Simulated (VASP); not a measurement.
Crystal: SiO2.

```
Si O
1.0
     4.18519    0.00000    0.00000
     0.00000    4.18519    0.00000
     0.00000    0.00000    2.66884
Si O
2 4
Direct
  0.00000 0.00000 0.00000
  0.50000 0.50000 0.50000
  0.30610 0.30610 0.00000
  0.19390 0.80610 0.50000
  0.69390 0.69390 0.00000
  0.80610 0.19390 0.50000
```

Base run:

* Program: VASP 6.6.1
* Functional: r2SCAN
* Potentials or basis: VASP PAW PBE potentials, release 64 (Si, O)
* Cutoff: 660 eV
* k mesh: 4 × 4 × 6
* Occupations: gaussian, width 0.01 eV
* Spin: no spin polarisation

Its results: band gap on the k mesh 6.51 eV; pressure -0.1 GPa; largest force 0.018 eV/Å.

Q: The run is repeated on the same cell with these changes: functional from r2SCAN to PBEsol; cutoff from 660 eV to 600 eV; k mesh from 4 × 4 × 6 to 4 × 4 × 4. What comes out?

A: Band gap on the k mesh 5.51 eV; pressure 3.1 GPa; largest force 0.091 eV/Å.

Several settings changed at once.

Caveats: some runs use coarse meshes; the PAW data sets were made with another functional, which shifts forces and pressure a little.

Wall-clock times with 6 atoms in the input: PBEsol single point, 23 s; r2SCAN single point, 1.9 min. They ran on one MPI rank of AMD EPYC 7R13 (Zen 3). Launch command: `mpirun -np 1 vasp_std > vasp.out`. The times give a sense of scale, and aren't a controlled comparison. The hosts were shared, so the times are rough.
